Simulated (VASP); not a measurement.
MgSe:

```xyz
8
Lattice="6.8913 0.0000 0.0000 0.0000 4.4022 0.0000 0.0000 0.0000 7.4273" Properties=species:S:1:pos:R:3 pbc="T T T"
Mg    5.8223    3.3017    2.9615
Mg    4.5146    1.1006    6.6752
Mg    2.3767    3.3017    0.7521
Mg    1.0690    1.1006    4.4658
Se    5.3230    1.1006    4.2399
Se    5.0140    3.3017    0.5262
Se    1.8774    1.1006    6.9011
Se    1.5683    3.3017    3.1874
```

Base run:

| Item | Value |
| --- | --- |
| Program | VASP 6.6.1 |
| Functional | r2SCAN |
| Potentials or basis | VASP PAW PBE potentials, release 64 (Mg, Se) |
| Cutoff | 660 eV |
| k mesh | 4 × 6 × 4 |
| Occupations | gaussian, width 0.02 eV |
| Spin | no spin polarisation |

Its results: band gap on the k mesh 3.01 eV; pressure -1.3 GPa; largest force 0.076 eV/Å.

The run is repeated on the same cell with these changes: functional from r2SCAN to PBEsol; cutoff from 660 eV to 600 eV. What comes out?

Band gap on the k mesh 2.25 eV; pressure -1.2 GPa; largest force 0.048 eV/Å.

Caveats: the PAW data sets were made with another functional, which shifts forces and pressure a little.

Wall time of the runs with 8 atoms in the input: PBEsol single point, 8.3 min; r2SCAN single point, 31 min. They ran on one MPI rank of AMD EPYC 7R13. Launch command: `mpirun -np 1 vasp_std > vasp.out`. This isn't a like-for-like benchmark. The hosts were shared with other jobs.
